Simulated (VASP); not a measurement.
# HfO2 (fluorite type) (Fm-3m) in VASP: single point with HSE06

Aim: the single point of HfO2 (fluorite type) with HSE06.

Program: VASP 6.6.1. These are calculated values, not measurements. Logs are shortened: lines on timing, memory, paths and dates and some standing lists are left out, and cuts for length are marked.

### 1 The cell of the first run

Symmetry: Fm-3m, No. 225, cubic system. Conventional cell: a = 4.931 Å, b = 4.931 Å, c = 4.931 Å, α = 90.00°, β = 90.00°, γ = 90.00°. Hf (site symmetry m-3m) has 8 O at 2.14 Å within 2.8 Å. Within 2.8 Å of O (site symmetry -43m) lie 4 Hf at 2.14 Å and 6 O at 2.47 Å.

### 2 Single point, HSE06

The input, POSCAR:

```
HfO2
1.0
    0.0000000000      2.4655126745      2.4655126745
    2.4655126745      0.0000000000      2.4655126745
    2.4655126745      2.4655126745      0.0000000000
Hf O
1 2
Direct
    0.0000000000      0.0000000000      0.0000000000
    0.2500000000      0.2500000000      0.2500000000
    0.7500000000      0.7500000000      0.7500000000
```

The input, INCAR.step1:

```
SYSTEM = HfO2
PREC = Accurate
ENCUT = 520
EDIFF = 1E-5
ISMEAR = -1
SIGMA = 0.05
LREAL = .False.
LASPH = .True.
NELM = 120
ALGO = Normal
ISIF = 2
LWAVE = .True.
LCHARG = .False.
NBANDS = 18
GGA = PE
GGA_COMPAT = .False.
```

The input, INCAR.step2:

```
SYSTEM = HfO2
PREC = Accurate
ENCUT = 520
EDIFF = 1E-6
ISMEAR = -1
SIGMA = 0.05
LREAL = .False.
LASPH = .True.
NELM = 120
ALGO = Normal
ISIF = 2
LWAVE = .False.
LCHARG = .False.
GGA = PE
LHFCALC = .True.
HFSCREEN = 0.2079
PRECFOCK = Normal
NBANDS = 18
ISTART = 1
GGA_COMPAT = .False.
```

The input, KPOINTS:

```
regular mesh
0
Gamma
  4 4 4
  0 0 0
```

Potentials or basis: VASP PAW PBE potentials, release 64 (Hf_pv, O).

On the command line:

```
$ cat potpaw_PBE.64/Hf_pv/POTCAR potpaw_PBE.64/O/POTCAR > POTCAR
$ cp INCAR.step1 INCAR
$ mpirun -np 1 vasp_std > vasp.out
$ cp INCAR.step2 INCAR
$ mpirun -np 1 vasp_std > vasp.out
```

OUTCAR:

```text
SYSTEM = HfO2
   PREC = Accurate
   ENCUT = 520
   EDIFF = 1E-6
   ISMEAR = -1
   LREAL = .False.
   LASPH = .True.
   NELM = 120
   ISIF = 2
   GGA = PE
   LHFCALC = .True.
   HFSCREEN = 0.2079
   PRECFOCK = Normal
   ISTART = 1

 ion  position               nearest neighbor table
   1  0.000  0.000  0.000-   3 2.14   2 2.14   3 2.14   2 2.14   3 2.14   3 2.14   2 2.14   2 2.14

   2  0.250  0.250  0.250-   1 2.14   1 2.14   1 2.14   1 2.14
   3  0.750  0.750  0.750-   1 2.14   1 2.14   1 2.14   1 2.14

  LATTYP: Found a face centered cubic cell.
 ALAT       =     4.9310253490

  Lattice vectors:

 A1 = (   0.0000000000,   2.4655126745,   2.4655126745)
 A2 = (   2.4655126745,   0.0000000000,   2.4655126745)
 A3 = (   2.4655126745,   2.4655126745,   0.0000000000)

Analysis of symmetry for initial positions (statically):
=====================================================================
 Subroutine PRICEL returns:
 Original cell was already a primitive cell.

 Routine SETGRP: Setting up the symmetry group for a
 face centered cubic supercell.

 Subroutine GETGRP returns: Found 48 space group operations
 (whereof 48 operations were pure point group operations)
 out of a pool of 48 trial point group operations.

The static configuration has the point symmetry O_h .

Analysis of symmetry for dynamics (positions and initial velocities):
=====================================================================
 Subroutine PRICEL returns:
 Original cell was already a primitive cell.

 Routine SETGRP: Setting up the symmetry group for a
 face centered cubic supercell.

 Subroutine GETGRP returns: Found 48 space group operations
 (whereof 48 operations were pure point group operations)
 out of a pool of 48 trial point group operations.

The dynamic configuration has the point symmetry O_h .

 Subroutine INISYM returns: Found 48 space group operations
 (whereof 48 operations are pure point group operations),
 and found     1 'primitive' translations

----------------------------------------------------------------------------------------

                                     Primitive cell

  volume of cell :      29.9745

  direct lattice vectors                    reciprocal lattice vectors
     0.000000000  2.465512674  2.465512674    -0.202797578  0.202797578  0.202797578
     2.465512674  0.000000000  2.465512674     0.202797578 -0.202797578  0.202797578
     2.465512674  2.465512674  0.000000000     0.202797578  0.202797578 -0.202797578

  length of vectors
     3.486761462  3.486761462  3.486761462     0.351255710  0.351255710  0.351255710

  position of ions in fractional coordinates (direct lattice)
     0.000000000  0.000000000  0.000000000
     0.250000000  0.250000000  0.250000000
     0.750000000  0.750000000  0.750000000

  ion indices of the primitive-cell ions
   primitive index   ion index
                 1           1
                 2           2
                 3           3

----------------------------------------------------------------------------------------

 KPOINTS: regular mesh

Automatic generation of k-mesh.
 Grid dimensions read from file:
 generate k-points for:    4    4    4

 Generating k-lattice:

  Cartesian coordinates                     Fractional coordinates (reciprocal lattice)
    -0.050699395  0.050699395  0.050699395     0.250000000  0.000000000  0.000000000
     0.050699395 -0.050699395  0.050699395     0.000000000  0.250000000  0.000000000
     0.050699395  0.050699395 -0.050699395     0.000000000  0.000000000  0.250000000

  Length of vectors
     0.087813927  0.087813927  0.087813927

  Shift w.r.t. Gamma in fractional coordinates (k-lattice)
     0.000000000  0.000000000  0.000000000

 Subroutine IBZKPT returns following result:
 ===========================================

 Found      8 irreducible k-points:

 Following reciprocal coordinates:
            Coordinates               Weight
  0.000000  0.000000  0.000000      1.000000
  0.250000  0.000000  0.000000      8.000000
  0.500000  0.000000  0.000000      4.000000
  0.250000  0.250000  0.000000      6.000000
  0.500000  0.250000  0.000000     24.000000
 -0.250000  0.250000  0.000000     12.000000
  0.500000  0.500000  0.000000      3.000000
 -0.250000  0.500000  0.250000      6.000000
   k-points           NKPTS =      8   k-points in BZ     NKDIM =     64   number of bands    NBANDS=     18
   number of dos      NEDOS =    301   number of ions     NIONS =      3
   total plane-waves  NPLWV =  21952
   dimension x,y,z NGX =    28 NGY =   28 NGZ =   28
   dimension x,y,z NGXF=    56 NGYF=   56 NGZF=   56
   ions per type =               1   2
   NGX,Y,Z   is equivalent  to a cutoff of  13.35, 13.35, 13.35 a.u.
   NGXF,Y,Z  is equivalent  to a cutoff of  26.70, 26.70, 26.70 a.u.
 SYSTEM =  HfO2
   PREC   = accura    normal or accurate (medium, high low for compatibility)
   ISTART =      1    job   : 0-new  1-cont  2-samecut
   ICHARG =      0    charge: 1-file 2-atom 10-const
   ISPIN  =      1    spin polarized calculation?
   LNONCOLLINEAR =      F non collinear calculations
   LSORBIT =      F    spin-orbit coupling
   LASPH  =      T    aspherical Exc in radial PAW
   ENCUT  =  520.0 eV  38.22 Ry    6.18 a.u.   6.48  6.48  6.48*2*pi/ulx,y,z
   NELM   =    120;   NELMIN=  2; NELMDL=  0     # of ELM steps
   EDIFF  = 0.1E-05   stopping-criterion for ELM
   LREAL  =      F    real-space projection
   EDIFFG = 0.1E-04   stopping-criterion for IOM
   NSW    =      0    number of steps for IOM
   IBRION =     -1    ionic relax: 0-MD 1-quasi-New 2-CG
   NFREE  =      0    steps in history (QN), initial steepest desc. (CG)
   ISIF   =      2    stress and relaxation
   ISYM   =      3    0-nonsym 1-usesym 2-fastsym
   POTIM  = 0.5000    time-step for ionic-motion
   TEBEG  =    0.0;   TEEND  =   0.0 temperature during run
   PSTRESS=    0.0 pullay stress
   NELECT =      22.0000    total number of electrons
   NUPDOWN=      -1.0000    fix difference up-down
   EMIN   =  10.00;   EMAX   =-10.00  energy-range for DOS
   EFERMI =   0.00;   METHOD = LEGACY
   ISMEAR =    -1;   SIGMA  =   0.05  broadening in eV -4-tet -1-fermi 0-gaus
   EFERMI_NEDOS =   21; number of points for ismear=-14 and -15
   IALGO  =     38    algorithm
   IMIX   =      1    mixing-type and parameters
     AMIX     =   0.40;   BMIX     =  1.00
     AMIX_MAG =   1.60;   BMIX_MAG =  1.00
  volume/ion in A,a.u.               =       9.99        67.43
  Fermi-wavevector in a.u.,A,eV,Ry     =   1.476721  2.790598 29.670296  2.180705
  Thomas-Fermi vector in A             =   2.591213
   LORBIT       =      0    0 simple, 1 ext, 2 COOP (PROOUT), +10 PAW based schemes
   GGA     = PE    functional components
   LHFCALC =     T    Hartree Fock is set to
   PRECFOCK=normal    Normal, Fast or Accurate (Low or Medium for compatibility)
   ENCUT4O =  -1.0   cutoff for four orbital integrals eV
   NKREDX  =     1    reduce k-point grid by
   NKREDY  =     1    reduce k-point grid by
   NKREDZ  =     1    reduce k-point grid by
   AEXX    =    0.2500 exact exchange contribution
   HFSCREEN=    0.2079 screening length (either q_TF or 0.3 A-1)
   HFSCREENC=   0.2079 screening length for correlation (either q_TF or 0.3 A-1)
   ENCUTFOCK=  -1.0 apply spherical cutoff to Coloumb kernel
   IVDW    =     0    specifies the selected vdW correction
   LEPSILON=     F    determine dielectric tensor
   LRPA    =     F    only Hartree local field effects (RPA)
 non-spin polarized calculation
  energy-cutoff  :      520.00
  volume of cell :       29.97
 maximum number of plane-waves:       869
 NGX is ok and might be reduce to    28
  NGX = 20; NGY = 20; NGZ = 20

 number of electron      22.0000010 magnetization

 Free energy of the ion-electron system (eV)
  ---------------------------------------------------
  ext. energy  EPLUGINS =         0.00000000
  ---------------------------------------------------
  free energy    TOTEN  =       -36.17465621 eV

  energy without entropy =      -36.17465621  energy(sigma->0) =      -36.17465621

 E-fermi :   4.9913     XC(G=0): -10.0512

 val. band max:        3.9460891842   @ k =   0.5000   0.5000   0.0000
 cond. band min:       9.5470603708   @ k =   0.5000   0.5000   0.0000
 fundamental gap:      5.6009711866
 Fermi energy:         4.9912936407

 k-point     1 :       0.0000    0.0000    0.0000
  band No.  band energies     occupation
      1     -26.8377      2.00000
      2     -26.8377      2.00000
      3     -26.8377      2.00000
      4     -17.0595      2.00000
      5     -13.4074      2.00000
      6      -2.4063      2.00000
[... 10 lines left out ...]
     17      17.4894      0.00000
     18      20.0889      0.00000

 k-point     2 :       0.2500    0.0000    0.0000
  band No.  band energies     occupation
      1     -27.2387      2.00000
      2     -26.8810      2.00000
      3     -26.8810      2.00000
      4     -16.1387      2.00000
      5     -14.0262      2.00000
      6      -1.7771      2.00000
[... 10 lines left out ...]
     17      16.5028      0.00000
     18      19.5190      0.00000

 k-point     3 :       0.5000    0.0000    0.0000
  band No.  band energies     occupation
      1     -27.5927      2.00000
      2     -26.9240      2.00000
      3     -26.9240      2.00000
      4     -15.6393      2.00000
      5     -14.0151      2.00000
      6      -1.1652      2.00000
[... 10 lines left out ...]
     17      16.1964      0.00000
     18      19.9743      0.00000

 k-point     4 :       0.2500    0.2500    0.0000
  band No.  band energies     occupation
      1     -27.2693      2.00000
      2     -26.9451      2.00000
      3     -26.9451      2.00000
      4     -15.7063      2.00000
      5     -14.3210      2.00000
      6      -1.5610      2.00000
[... 10 lines left out ...]
     17      15.9104      0.00000
     18      20.0876      0.00000

 k-point     5 :       0.5000    0.2500    0.0000
  band No.  band energies     occupation
      1     -27.4924      2.00000
      2     -27.1283      2.00000
      3     -26.9876      2.00000
      4     -15.0018      2.00000
      5     -14.4250      2.00000
      6      -2.1715      2.00000
[... 10 lines left out ...]
     17      17.6077      0.00000
     18      20.0863      0.00000

 k-point     6 :      -0.2500    0.2500    0.0000
  band No.  band energies     occupation
      1     -27.3859      2.00000
      2     -27.1545      2.00000
      3     -26.9241      2.00000
      4     -15.1906      2.00000
      5     -14.4521      2.00000
      6      -1.8464      2.00000
[... 10 lines left out ...]
     17      17.5274      0.00000
     18      20.0922      0.00000

 k-point     7 :       0.5000    0.5000    0.0000
  band No.  band energies     occupation
      1     -27.6373      2.00000
      2     -27.0502      2.00000
      3     -27.0502      2.00000
      4     -15.0394      2.00000
      5     -14.1547      2.00000
      6      -3.5875      2.00000
[... 10 lines left out ...]
     17      20.0864      0.00000
     18      20.1099      0.00000

 k-point     8 :      -0.2500    0.5000    0.2500
  band No.  band energies     occupation
      1     -27.3549      2.00000
      2     -27.3549      2.00000
      3     -27.0541      2.00000
      4     -14.5815      2.00000
      5     -14.5814      2.00000
      6      -2.1960      2.00000
[... 10 lines left out ...]
     17      19.3075      0.00000
     18      20.0864      0.00000

------------------------ aborting loop because EDIFF is reached ----------------------------------------

  FORCE on cell =-STRESS in cart. coord.  units (eV):
  Direction    XX          YY          ZZ          XY          YZ          ZX
  --------------------------------------------------------------------------------------
  -------------------------------------------------------------------------------------
  Total        3.3439244      3.3439244      3.3439244     -0.0000000      0.0000000      0.0000000
  in kB      178.7373538    178.7373538    178.7373538     -0.0000000      0.0000000      0.0000000
  external PRESSURE =     178.7373538 kB  Pullay stress =       0.0000000 kB

 VOLUME and BASIS-vectors are now :
 -----------------------------------------------------------------------------
  energy-cutoff  :      520.00
  volume of cell :       29.97
      direct lattice vectors                 reciprocal lattice vectors
     0.000000000  2.465512674  2.465512674    -0.202797578  0.202797578  0.202797578
     2.465512674  0.000000000  2.465512674     0.202797578 -0.202797578  0.202797578
     2.465512674  2.465512674  0.000000000     0.202797578  0.202797578 -0.202797578

 POSITION                                       TOTAL-FORCE (eV/Angst)
 -----------------------------------------------------------------------------------
      0.00000      0.00000      0.00000        -0.000000      0.000000     -0.000000
      1.23276      1.23276      1.23276        -0.000000     -0.000000     -0.000000
      3.69827      3.69827      3.69827         0.000000      0.000000      0.000000
 -----------------------------------------------------------------------------------
    total drift:                                0.000001      0.000001      0.000002

  FREE ENERGIE OF THE ION-ELECTRON SYSTEM (eV)
  ---------------------------------------------------
  free  energy   TOTEN  =       -36.1746562113 eV

  energy  without entropy=      -36.1746562112  energy(sigma->0) =      -36.17465621
```

Run time: 8.5 min. Hardware: 1 thread of Intel Xeon 8481C, shared host; peak memory 0.26 GiB.

Results:

```
Free energy            : -36.1747 eV
Pressure               : 17.9 GPa
Band gap on the k mesh : 5.60 eV
```

Caveat: the k points lie up to 0.55 Å⁻¹ apart; the PAW data sets were made with another functional, which shifts forces and pressure a little; spin-orbit coupling is left out, which moves the levels of the heavy elements. A k mesh can miss the band edges.
